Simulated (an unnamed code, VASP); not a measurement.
**CuI: VASP beside the unnamed code**

```
Cu I
1.0
     0.00000    2.98443    2.98443
     2.98443    0.00000    2.98443
     2.98443    2.98443    0.00000
Cu I
1 1
Direct
  0.00000 0.00000 0.00000
  0.25000 0.25000 0.25000
```

Alike in both runs: functional PBE; dispersion D3(BJ); k mesh 8 × 8 × 8; occupations gaussian, width 0.02 eV; no spin polarisation.

The unnamed code relaxed the structure, and its values are those at the end. VASP's run is a single point on that final structure, the one shown.

|  | VASP | unnamed code |
| --- | --- | --- |
| version | VASP 6.6.1 | unnamed code |
| potentials or method | VASP PAW PBE potentials, release 64 (Cu, I) | scalar-relativistic, plane waves, PAW |
| plane-wave cutoff (eV) | 600 | 420 |
| valence electrons in the cell | 18 | 36 |

|  | VASP | unnamed code | unnamed code less VASP |
| --- | --- | --- | --- |
| gap on the k mesh at the Fermi level (eV) | 1.27 | 1.25 | -0.027 |
| least direct gap on the mesh (eV) | 1.27 | 1.25 | -0.027 |
| pressure (GPa) | 0.1 | 0.0 | -0.05 |

VASP's potentials hold 18 valence electrons a cell and the unnamed code's 36, so a difference there can come from the potentials and not from the codes.

Neither program's run includes spin-orbit coupling.

Cost of the runs:

- unnamed code: 5.5 s of wall time on 4 threads of an Arm Neoverse V1, started by `dft run input.yaml --threads 4 --pin off --max-ram 12288MiB --backend cpu --events-out ev --progress --plain --runs-dir out`.

Each run was timed once on a host shared with other jobs, which can slow it. The unnamed code's time covers its whole relaxation, of 4 steps. The unnamed code was a development build. These times show the scale of the cost.
